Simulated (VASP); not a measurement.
A run of VASP 6.6.1:

INCAR

```
PREC = Accurate
ENCUT = 500
EDIFF = 1E-6
ISMEAR = 1
SIGMA = 0.0329
LREAL = False
LASPH = True
NELM = 120
ALGO = Normal
ISIF = 2
LWAVE = False
LCHARG = True
GGA = PS
LELF = True
LVHAR = True
NBANDS = 28
GGA_COMPAT = False
```

File KPOINTS:

```
Automatic mesh
0
Gamma
  8 8 8
```

POSCAR

```
TaBiP3
1.0
    4.5309210000      0.0000000000      0.0000000000
    0.0000000000      4.5309210000      0.0000000000
    0.0000000000      0.0000000000      4.5309210000
Bi Ta P
1 1 3
Direct
    0.0000000000      0.0000000000      0.0000000000
    0.5000000000      0.5000000000      0.5000000000
    0.0000000000      0.5000000000      0.5000000000
    0.5000000000      0.0000000000      0.5000000000
    0.5000000000      0.5000000000      0.0000000000
```

Potentials or basis: VASP PAW PBE potentials, release 64 (Bi_d, Ta_pv, P).

Command:

```sh
$ cat potpaw_PBE.64/Bi_d/POTCAR potpaw_PBE.64/Ta_pv/POTCAR potpaw_PBE.64/P/POTCAR > POTCAR
$ mpirun -np 1 vasp_std > vasp.out
```

Hardware: 1 thread of Intel(R) Xeon(R) Processor (Emerald Rapids), with other jobs on the host.

Problem. Estimate the wall time of this run.

Solution. It took 59 s on 1 thread of Intel(R) Xeon(R) Processor (Emerald Rapids), on a shared host, peak memory 0.26 GiB. Counts: scf iterations 15, k points 35.
